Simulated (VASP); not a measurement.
Write the native input for VASP 6.6.1 that does the following.

```
Task                   : single point
Functional             : PBEsol
Potentials or basis    : VASP PAW PBE potentials, release 64 (Si, Co)
Cutoff                 : 520 eV
k mesh                 : 9 × 9 × 1
Occupations            : gaussian, width 0.1 eV
Spin                   : no spin polarisation
Dipole correction      : yes
Further INCAR settings : ALGO = Normal; EDIFF = 1e-06; NBANDS = 46
```

The structure of CoSi2 lies in POSCAR:

```
CoSi2
1.0
    3.7565103795      0.0000000000      0.0000000000
   -1.8782551897      3.2532334182      0.0000000000
    0.0000000000      0.0000000000     25.7351225838
Si Co
8 4
Direct
    0.0000000000      0.0000000000      0.2914305139
    0.3333333333      0.6666666667      0.3510217956
    0.6666666667      0.3333333333      0.4106130774
    0.0000000000      0.0000000000      0.4702043591
    0.3333333333      0.6666666667      0.5297956409
    0.6666666667      0.3333333333      0.5893869226
    0.0000000000      0.0000000000      0.6489782044
    0.3333333333      0.6666666667      0.7085694861
    0.6666666667      0.3333333333      0.3212261548
    0.3333333333      0.6666666667      0.4404087183
    0.0000000000      0.0000000000      0.5595912817
    0.6666666667      0.3333333333      0.6787738452
```

These files were run (other wordings do the same):

INCAR

```
SYSTEM = CoSi2
  PREC = Accurate
  ENCUT = 520
  EDIFF = 1E-6
  ISMEAR = 0
  SIGMA = 0.1
  LREAL = .FALSE.
  LASPH = .TRUE.
  NELM = 80
  ALGO = Normal
  ISIF = 2
  LWAVE = .FALSE.
  LCHARG = .TRUE.
  LDIPOL = .TRUE.
  IDIPOL = 3
  DIPOL = 0.5 0.5 0.500
  GGA = PS
  LELF = .TRUE.
  LVHAR = .TRUE.
  LVACPOTAV = .TRUE.
  NBANDS = 46
```

KPOINTS

```
Automatic mesh
0
G
  9 9 1
  0 0 0
```

Potentials or basis: VASP PAW PBE potentials, release 64 (Si, Co).

The run is started by

```bash
$ cat potpaw_PBE.64/Si/POTCAR potpaw_PBE.64/Co/POTCAR > POTCAR
$ mpirun -np 1 vasp_std > vasp.out
```

It gave:

The largest force is 0.652 eV/Å and the band gap on the k mesh is zero (bands 34 and 35 overlap by 2.71 eV).

Caveat: the PAW data sets were made with another functional, which shifts forces and pressure a little; the run has no spin polarisation.

Run time: 14 min on 1 thread of Intel Xeon 8259CL, with other jobs on the host, peak memory 0.43 GiB.
